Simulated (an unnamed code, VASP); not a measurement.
**Two plane-wave programs on CaInH3**

```
CELL_PARAMETERS angstrom
4.80563 0.00000 0.00000
-2.40281 4.16180 0.00000
0.00000 0.00000 7.04191
ATOMIC_POSITIONS crystal
Ca 0.33333 0.66667 0.75000
Ca 0.66667 0.33333 0.25000
In 0.00000 0.00000 0.00000
In 0.00000 0.00000 0.50000
H 0.83891 0.67782 0.75000
H 0.32218 0.16109 0.75000
H 0.83891 0.16109 0.75000
H 0.16109 0.32218 0.25000
H 0.67782 0.83891 0.25000
H 0.16109 0.83891 0.25000
```

Alike in both runs: functional PBE; k mesh 6 × 6 × 8; occupations gaussian, width 0.1 eV; no spin polarisation.

The unnamed code relaxed the structure, and its values are those at the end. VASP's run is a single point on that final structure, the one shown.

|  | VASP | unnamed code |
| --- | --- | --- |
| version | VASP 6.6.1 | unnamed code |
| potentials or method | VASP PAW PBE potentials, release 64 (Ca_sv, In_d, H) | scalar-relativistic, plane waves, PAW |
| plane-wave cutoff (eV) | 500 | 420 |
| valence electrons in the cell | 52 | 52 |

|  | VASP | unnamed code | unnamed code less VASP |
| --- | --- | --- | --- |
| gap on the k mesh at the Fermi level (eV) | none | none | - |
| pressure (GPa) | 0.0 | 0.0 | +0.03 |

A gap of «none» marks a metal or a gap that the smearing closes.

How long it took:

|  | unnamed code | VASP |
| --- | --- | --- |
| wall time | 177 s | not given |
| run on | 1 thread | 1 core |
| processor | Arm Neoverse V2 | Intel Xeon 6975P-C (Granite Rapids) |
| launch command | `dft run input.yaml --threads 1 --pin off --max-ram 2560MiB --backend cpu --events-out ev --progress --plain --runs-dir out` | `mpirun -np 1 vasp_std > vasp.out` |

Each time is that of a single run on a shared host, so it is rough. The unnamed code's time covers its whole relaxation, of 15 steps. The unnamed code was a development build.
